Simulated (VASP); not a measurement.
Here is a VASP 6.6.1 calculation.

Contents of INCAR:

```
SYSTEM = TaSi6O16
PREC = Accurate
ENCUT = 520
EDIFF = 1E-6
ISMEAR = -1
SIGMA = 0.01
LREAL = .False.
LASPH = .True.
NELM = 120
ALGO = Normal
ISIF = 2
LWAVE = .False.
LCHARG = .False.
GGA = PE
NELECT = 134.0
NBANDS = 82
GGA_COMPAT = .False.
```

The input KPOINTS:

```
Automatic mesh
0
Gamma
  1 1 1
  0 0 0
```

POSCAR

```
TaSi6O16
1.0
    0.0000000000      5.0813926900      7.0944098900
    5.0813926900      0.0000000000      7.0944098900
    5.0813926900      5.0813926900      0.0000000000
Si Ta O
6 1 16
Direct
    0.2398706758      0.2463287479      0.4682574338
    0.7351103343      0.7569759934      0.9025389299
    0.5658350696      0.1636537928      0.5983054251
    0.4125247069      0.8461570071      0.3435140868
    0.9493192886      0.2996580242      0.8834083843
   -0.0365195873      0.0319228695      0.3219946703
    0.5599047726      0.4348124920     -0.2398854198
    0.1773157015      0.1954290428      0.7319570672
    0.5332851040      0.8102076104      0.1084675019
    0.4420130319      0.3042972436      0.7807135667
    0.9056154741      0.9119180769      0.2916033537
    0.4147332956      0.2861238690      0.4347897119
    0.9158623264      0.7459171849      0.9109185516
    0.1825697995      0.9010688849      0.3998305738
    0.8247281534      0.2419576059      0.8378727349
   -0.0182035880      0.2057574537      0.1203492066
    0.5424796512      0.6239543621      0.5016122589
    0.3990743161      0.0166639970      0.3974480641
    0.7969209158      0.5513744532      0.8481755194
    0.3946254790      0.5842071663      0.9509280763
    0.7650023922      0.1782880440      0.5032013057
    0.0461884604      0.4124313614      0.3686647361
    0.6091880170      0.9406735177      0.7111399736
```

Potentials or basis: VASP PAW PBE potentials, release 64 (Si, Ta_pv, O).

The run is started by

```sh
$ cat potpaw_PBE.64/Si/POTCAR potpaw_PBE.64/Ta_pv/POTCAR potpaw_PBE.64/O/POTCAR > POTCAR
$ mpirun -np 1 vasp_gam > vasp.out
```

(1) Predict the largest force.

Answers

(1) 0.461 eV/Å.

Caveat: the k points lie up to 0.98 Å⁻¹ apart; the cell carries a net charge on a neutralising background, which shifts energy and pressure.

Time and hardware: the PBE single point behind this (23 atoms in its input) took 46 s of wall time on one MPI rank of AMD EPYC 9R45 (Zen 5). The host was shared with other jobs, which can slow a run.
